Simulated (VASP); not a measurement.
# AgPt3 (Pm-3m) in VASP: a series of runs

The runs below take AgPt3 through single point, with LDA.

Program: VASP 6.6.1. These are calculated values, not measurements. Logs are shortened: lines on timing, memory, paths and dates and some standing lists are left out, and cuts for length are marked.

## Step 1: The cell of the first run

The structure is cubic, space group Pm-3m (No. 221). Conventional cell: a = 4.840 Å, b = 4.840 Å, c = 4.840 Å, α = 90.00°, β = 90.00°, γ = 90.00°. Ag (site symmetry m-3m) has 6 Pt at 2.42 Å within 3.2 Å. Pt (site symmetry 4/mmm) has 2 Ag at 2.42 Å within 3.2 Å.

## Step 2: Single point, LDA

Input file INCAR:

```
SYSTEM = AgPt3
ALGO = Normal
EDIFF = 1E-6
ENCUT = 500
GGA = CA
GGA_COMPAT = .FALSE.
ISIF = 2
ISMEAR = 1
LASPH = .TRUE.
LCHARG = .FALSE.
LREAL = .FALSE.
LWAVE = .FALSE.
NBANDS = 28
NELM = 120
PREC = Accurate
SIGMA = 0.1
```

Input file KPOINTS:

```
k-points
0
G
  4 4 4
  0 0 0
```

Input file POSCAR:

```
AgPt3
1.0
    4.8400549232      0.0000000000      0.0000000000
    0.0000000000      4.8400549232      0.0000000000
    0.0000000000      0.0000000000      4.8400549232
Ag Pt
1 3
Direct
    0.0000000000      0.0000000000      0.0000000000
    0.5000000000      0.0000000000      0.0000000000
    0.0000000000      0.0000000000      0.5000000000
    0.0000000000      0.5000000000      0.0000000000
```

Potentials or basis: VASP PAW LDA potentials, release 64 (Ag, Pt).

On the command line:

```sh
$ cat potpaw_LDA.64/Ag/POTCAR potpaw_LDA.64/Pt/POTCAR > POTCAR
$ mpirun -np 1 vasp_std > vasp.out
```

OUTCAR:

```text
SYSTEM = AgPt3
   EDIFF = 1E-6
   ENCUT = 500
   GGA = CA
   ISIF = 2
   ISMEAR = 1
   LASPH = .TRUE.
   LREAL = .FALSE.
   NELM = 120
   PREC = Accurate

 ion  position               nearest neighbor table
   1  0.000  0.000  0.000-   2 2.42   3 2.42   4 2.42   3 2.42   4 2.42   2 2.42
   2  0.500  0.000  0.000-   1 2.42   1 2.42   4 3.42   3 3.42   4 3.42   3 3.42   3 3.42   4 3.42
                             3 3.42   4 3.42
   3  0.000  0.000  0.500-   1 2.42   1 2.42   4 3.42   2 3.42   2 3.42   4 3.42   4 3.42   4 3.42
                             2 3.42   2 3.42
   4  0.000  0.500  0.000-   1 2.42   1 2.42   3 3.42   3 3.42   2 3.42   2 3.42   3 3.42   3 3.42
                             2 3.42   2 3.42

  LATTYP: Found a simple cubic cell.
 ALAT       =     4.8400549232

  Lattice vectors:

 A1 = (   4.8400549232,   0.0000000000,   0.0000000000)
 A2 = (   0.0000000000,   4.8400549232,   0.0000000000)
 A3 = (   0.0000000000,   0.0000000000,   4.8400549232)

Analysis of symmetry for initial positions (statically):
=====================================================================
 Subroutine PRICEL returns:
 Original cell was already a primitive cell.

 Routine SETGRP: Setting up the symmetry group for a
 simple cubic supercell.

 Subroutine GETGRP returns: Found 48 space group operations
 (whereof 48 operations were pure point group operations)
 out of a pool of 48 trial point group operations.

The static configuration has the point symmetry O_h .

Analysis of symmetry for dynamics (positions and initial velocities):
=====================================================================
 Subroutine PRICEL returns:
 Original cell was already a primitive cell.

 Routine SETGRP: Setting up the symmetry group for a
 simple cubic supercell.

 Subroutine GETGRP returns: Found 48 space group operations
 (whereof 48 operations were pure point group operations)
 out of a pool of 48 trial point group operations.

The dynamic configuration has the point symmetry O_h .

 Subroutine INISYM returns: Found 48 space group operations
 (whereof 48 operations are pure point group operations),
 and found     1 'primitive' translations

----------------------------------------------------------------------------------------

                                     Primitive cell

  volume of cell :     113.3838

  direct lattice vectors                    reciprocal lattice vectors
     4.840054923  0.000000000  0.000000000     0.206609226  0.000000000  0.000000000
     0.000000000  4.840054923  0.000000000     0.000000000  0.206609226  0.000000000
     0.000000000  0.000000000  4.840054923     0.000000000  0.000000000  0.206609226

  length of vectors
     4.840054923  4.840054923  4.840054923     0.206609226  0.206609226  0.206609226

  position of ions in fractional coordinates (direct lattice)
     0.000000000  0.000000000  0.000000000
     0.500000000  0.000000000  0.000000000
     0.000000000  0.000000000  0.500000000
     0.000000000  0.500000000  0.000000000

  ion indices of the primitive-cell ions
   primitive index   ion index
                 1           1
                 2           2
                 3           3
                 4           4

----------------------------------------------------------------------------------------

 KPOINTS: k-points

Automatic generation of k-mesh.
 Grid dimensions read from file:
 generate k-points for:    4    4    4

 Generating k-lattice:

  Cartesian coordinates                     Fractional coordinates (reciprocal lattice)
     0.051652306  0.000000000  0.000000000     0.250000000  0.000000000  0.000000000
     0.000000000  0.051652306  0.000000000     0.000000000  0.250000000  0.000000000
     0.000000000  0.000000000  0.051652306     0.000000000  0.000000000  0.250000000

  Length of vectors
     0.051652306  0.051652306  0.051652306

  Shift w.r.t. Gamma in fractional coordinates (k-lattice)
     0.000000000  0.000000000  0.000000000

 Subroutine IBZKPT returns following result:
 ===========================================

 Found     10 irreducible k-points:

 Following reciprocal coordinates:
            Coordinates               Weight
  0.000000  0.000000  0.000000      1.000000
  0.250000  0.000000  0.000000      6.000000
  0.500000  0.000000  0.000000      3.000000
  0.250000  0.250000  0.000000     12.000000
  0.500000  0.250000  0.000000     12.000000
  0.500000  0.500000  0.000000      3.000000
  0.250000  0.250000  0.250000      8.000000
  0.500000  0.250000  0.250000     12.000000
  0.500000  0.500000  0.250000      6.000000
  0.500000  0.500000  0.500000      1.000000
   k-points           NKPTS =     10   k-points in BZ     NKDIM =     10   number of bands    NBANDS=     28
   number of dos      NEDOS =    301   number of ions     NIONS =      4
   total plane-waves  NPLWV =  46656
   dimension x,y,z NGX =    36 NGY =   36 NGZ =   36
   dimension x,y,z NGXF=    72 NGYF=   72 NGZF=   72
   ions per type =               1   3
   NGX,Y,Z   is equivalent  to a cutoff of  12.37, 12.37, 12.37 a.u.
   NGXF,Y,Z  is equivalent  to a cutoff of  24.73, 24.73, 24.73 a.u.
 SYSTEM =  AgPt3
   PREC   = accura    normal or accurate (medium, high low for compatibility)
   ISTART =      0    job   : 0-new  1-cont  2-samecut
   ICHARG =      2    charge: 1-file 2-atom 10-const
   ISPIN  =      1    spin polarized calculation?
   LNONCOLLINEAR =      F non collinear calculations
   LSORBIT =      F    spin-orbit coupling
   LASPH  =      T    aspherical Exc in radial PAW
   ENCUT  =  500.0 eV  36.75 Ry    6.06 a.u.   8.82  8.82  8.82*2*pi/ulx,y,z
   NELM   =    120;   NELMIN=  2; NELMDL= -5     # of ELM steps
   EDIFF  = 0.1E-05   stopping-criterion for ELM
   LREAL  =      F    real-space projection
   EDIFFG = 0.1E-04   stopping-criterion for IOM
   NSW    =      0    number of steps for IOM
   IBRION =     -1    ionic relax: 0-MD 1-quasi-New 2-CG
   NFREE  =      0    steps in history (QN), initial steepest desc. (CG)
   ISIF   =      2    stress and relaxation
   ISYM   =      2    0-nonsym 1-usesym 2-fastsym
   POTIM  = 0.5000    time-step for ionic-motion
   TEBEG  =    0.0;   TEEND  =   0.0 temperature during run
   PSTRESS=    0.0 pullay stress
   NELECT =      41.0000    total number of electrons
   NUPDOWN=      -1.0000    fix difference up-down
   EMIN   =  10.00;   EMAX   =-10.00  energy-range for DOS
   EFERMI =   0.00;   METHOD = LEGACY
   ISMEAR =     1;   SIGMA  =   0.10  broadening in eV -4-tet -1-fermi 0-gaus
   EFERMI_NEDOS =   21; number of points for ismear=-14 and -15
   IALGO  =     38    algorithm
   IMIX   =      4    mixing-type and parameters
     AMIX     =   0.40;   BMIX     =  1.00
     AMIX_MAG =   1.60;   BMIX_MAG =  1.00
  volume/ion in A,a.u.               =      28.35       191.29
  Fermi-wavevector in a.u.,A,eV,Ry     =   1.166324  2.204033 18.508159  1.360311
  Thomas-Fermi vector in A             =   2.302838
   LORBIT       =      0    0 simple, 1 ext, 2 COOP (PROOUT), +10 PAW based schemes
   GGA     = CA    functional components
   LHFCALC =     F    Hartree Fock is set to
   AEXX    =    0.0000 exact exchange contribution
   IVDW    =     0    specifies the selected vdW correction
   LEPSILON=     F    determine dielectric tensor
   LRPA    =     F    only Hartree local field effects (RPA)
 non-spin polarized calculation
 Methfessel and Paxton  Order N= 1 SIGMA  =   0.10
  energy-cutoff  :      500.00
  volume of cell :      113.38
 maximum number of plane-waves:      2897
 NGX is ok and might be reduce to    36

 number of electron      40.9999990 magnetization

 Free energy of the ion-electron system (eV)
  ---------------------------------------------------
  ext. energy  EPLUGINS =         0.00000000
  ---------------------------------------------------
  free energy    TOTEN  =       -16.43148753 eV

  energy without entropy =      -16.42883945  energy(sigma->0) =      -16.43060483

 E-fermi :   2.2049     XC(G=0):  -9.6111

 val. band max:        2.1818311268   @ k =   0.2500   0.2500   0.2500
 cond. band min:       2.2267656425   @ k =   0.5000   0.2500   0.0000
 fundamental gap:      0.0449345157
 Fermi energy:         2.2049489446

 k-point     1 :       0.0000    0.0000    0.0000
  band No.  band energies     occupation
      1      -4.5336      2.00000
      2      -4.5336      2.00000
      3      -4.2263      2.00000
      4      -3.5176      2.00000
      5      -3.5176      2.00000
      6      -3.5176      2.00000
[... 20 lines left out ...]
     27      10.5925      0.00000
     28      11.4805      0.00000

 k-point     2 :       0.2500    0.0000    0.0000
  band No.  band energies     occupation
      1      -4.5258      2.00000
      2      -4.3628      2.00000
      3      -3.5793      2.00000
      4      -3.5062      2.00000
      5      -3.3170      2.00000
      6      -3.3170      2.00000
[... 20 lines left out ...]
     27      10.5148      0.00000
     28      10.8083      0.00000

 k-point     3 :       0.5000    0.0000    0.0000
  band No.  band energies     occupation
      1      -4.5181      2.00000
      2      -4.2979      2.00000
      3      -3.4946      2.00000
      4      -3.0737      2.00000
      5      -3.0737      2.00000
      6      -2.0184      2.00000
[... 20 lines left out ...]
     27       9.8335      0.00000
     28       9.9199      0.00000

 k-point     4 :       0.2500    0.2500    0.0000
  band No.  band energies     occupation
      1      -4.4449      2.00000
      2      -3.9066      2.00000
      3      -3.3203      2.00000
      4      -3.3121      2.00000
      5      -3.2977      2.00000
      6      -3.0895      2.00000
[... 20 lines left out ...]
     27      10.1811      0.00000
     28      10.8149      0.00000

 k-point     5 :       0.5000    0.2500    0.0000
  band No.  band energies     occupation
      1      -4.4227      2.00000
      2      -3.6997      2.00000
      3      -3.2928      2.00000
      4      -3.0603      2.00000
      5      -2.8641      2.00000
      6      -1.8943      2.00000
[... 20 lines left out ...]
     27       9.8509      0.00000
     28      10.1238      0.00000

 k-point     6 :       0.5000    0.5000    0.0000
  band No.  band energies     occupation
      1      -4.3957      2.00000
      2      -3.0467      2.00000
      3      -3.0467      2.00000
      4      -2.7846      2.00000
      5      -2.5869      2.00000
      6      -0.9977      2.00000
[... 20 lines left out ...]
     27      10.3705      0.00000
     28      10.3712      0.00000

 k-point     7 :       0.2500    0.2500    0.2500
  band No.  band energies     occupation
      1      -3.9020      2.00000
      2      -3.9020      2.00000
      3      -3.2019      2.00000
      4      -3.0900      2.00000
      5      -3.0900      2.00000
      6      -2.9570      2.00000
[... 20 lines left out ...]
     27       8.5797      0.00000
     28      11.4267      0.00000

 k-point     8 :       0.5000    0.2500    0.2500
  band No.  band energies     occupation
      1      -3.8962      2.00000
      2      -3.5620      2.00000
      3      -3.0828      2.00000
      4      -2.8670      2.00000
      5      -2.8337      2.00000
      6      -1.7886      2.00000
[... 20 lines left out ...]
     27       8.6638      0.00000
     28      11.8246      0.00000

 k-point     9 :       0.5000    0.5000    0.2500
  band No.  band energies     occupation
      1      -3.7510      2.00000
      2      -2.8371      2.00000
      3      -2.8371      2.00000
      4      -2.7755      2.00000
      5      -2.5703      2.00000
      6      -1.1349      2.00000
[... 20 lines left out ...]
     27       7.2305      0.00000
     28      10.9108      0.00000

 k-point    10 :       0.5000    0.5000    0.5000
  band No.  band energies     occupation
      1      -2.7661      2.00000
      2      -2.7661      2.00000
      3      -2.5531      2.00000
      4      -2.5531      2.00000
      5      -2.5531      2.00000
      6      -1.3586      2.00000
[... 20 lines left out ...]
     27       5.5196      0.00000
     28      10.0888      0.00000

------------------------ aborting loop because EDIFF is reached ----------------------------------------

  FORCE on cell =-STRESS in cart. coord.  units (eV):
  Direction    XX          YY          ZZ          XY          YZ          ZX
  --------------------------------------------------------------------------------------
  -------------------------------------------------------------------------------------
  Total       -0.5263075     -0.5263075     -0.5263075     -0.0000000     -0.0000000     -0.0000000
  in kB       -7.4370248     -7.4370248     -7.4370248     -0.0000000     -0.0000000     -0.0000000
  external PRESSURE =      -7.4370248 kB  Pullay stress =       0.0000000 kB

 VOLUME and BASIS-vectors are now :
 -----------------------------------------------------------------------------
  energy-cutoff  :      500.00
  volume of cell :      113.38
      direct lattice vectors                 reciprocal lattice vectors
     4.840054923  0.000000000  0.000000000     0.206609226  0.000000000  0.000000000
     0.000000000  4.840054923  0.000000000     0.000000000  0.206609226  0.000000000
     0.000000000  0.000000000  4.840054923     0.000000000  0.000000000  0.206609226

 POSITION                                       TOTAL-FORCE (eV/Angst)
 -----------------------------------------------------------------------------------
      0.00000      0.00000      0.00000         0.000000      0.000000      0.000000
      2.42003      0.00000      0.00000         0.000000      0.000000      0.000000
      0.00000      0.00000      2.42003         0.000000      0.000000      0.000000
      0.00000      2.42003      0.00000         0.000000      0.000000      0.000000
 -----------------------------------------------------------------------------------
    total drift:                                0.000000      0.000000     -0.000000

  FREE ENERGIE OF THE ION-ELECTRON SYSTEM (eV)
  ---------------------------------------------------
  free  energy   TOTEN  =       -16.4314875260 eV

  energy  without entropy=      -16.4288394496  energy(sigma->0) =      -16.43060483
```

It took 18 s on 1 thread of Intel Xeon (Emerald Rapids), shared host; peak memory 0.18 GiB.

What came out:

```yaml
Free_energy: -16.4315 eV
Pressure: -0.7 GPa
Band_gap_on_the_k_mesh: zero (an odd number of electrons rules out a gap without spin polarisation)
```

Levels at points of the mesh, in eV from the Fermi level:
```tsv
k point	band 18	band 19	band 20	band 21	band 22	band 23	band 24	band 25
(0.00, 0.00, 0.00)	-0.19	0.16	0.79	0.79	2.38	2.38	2.38	4.94
(0.50, 0.00, 0.00)	-0.46	-0.36	-0.36	-0.19	0.72	4.25	4.25	5.01
(0.50, 0.50, 0.00)	-0.44	-0.44	-0.27	-0.25	0.66	0.66	3.00	6.54
(0.50, 0.50, 0.50)	-0.27	-0.08	-0.08	-0.08	1.57	1.57	1.57	3.31
```

Caveat: spin-orbit coupling is left out, which moves the levels of the heavy elements.

(Continued in part 2 of 2.)

The gap in the log of VASP goes by the Fermi energy; the results here count the filled bands.